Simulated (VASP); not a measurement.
A run of VASP 6.6.1 is set up as follows.

INCAR

```
SYSTEM = AgI
PREC     = Accurate       ! precision mode
ENCUT    = 400            ! plane-wave cutoff, eV
EDIFF    = 1E-6           ! SCF threshold, eV
ISMEAR   = -1             ! smearing method
SIGMA    = 0.05           ! smearing width, eV
LREAL    = .False.        ! projectors in reciprocal space
LASPH    = .True.         ! aspherical terms in the spheres
NELM     = 120            ! most SCF steps
ALGO     = Normal         ! electronic algorithm
ISIF     = 2              ! what is computed and relaxed
LWAVE    = .False.        ! write WAVECAR
LCHARG   = .False.        ! write CHGCAR
LDIPOL   = .True.       
IDIPOL   = 3            
DIPOL    = 0.5 0.5 0.500
GGA      = PE             ! functional
NBANDS   = 16             ! bands
GGA_COMPAT= .False.      
NELMDL   = -8
```

Contents of KPOINTS:

```
regular mesh
0
Gamma
  8 8 1
  0 0 0
```

The input POSCAR:

```
AgI
1.0
    3.9455973396      0.0000000000      0.0000000000
    0.0000000000      3.9455973396      0.0000000000
    0.0000000000      0.0000000000     16.0000000000
Ag I
1 1
Direct
    0.0000000000      0.0000000000      0.5000000000
    0.5000000000      0.5000000000      0.5000000000
```

Potentials or basis: VASP PAW PBE potentials, release 64 (Ag, I).

Command:

```console
$ cat potpaw_PBE.64/Ag/POTCAR potpaw_PBE.64/I/POTCAR > POTCAR
$ mpirun -np 1 vasp_std > vasp.out
```

Question: What does it give for the band gap on the k mesh?

Answer: Zero (bands 9 and 10 overlap by 0.37 eV).

Caveat: the cell differs from its parent crystal (plane stretched by 0.95); spin-orbit coupling is left out, which moves the levels of the heavy elements.

Run time: the PBE single point behind this (2 atoms in its input) took 64 s of wall time on one MPI rank of Intel Xeon 8481C. The host was shared, so the time is rough.
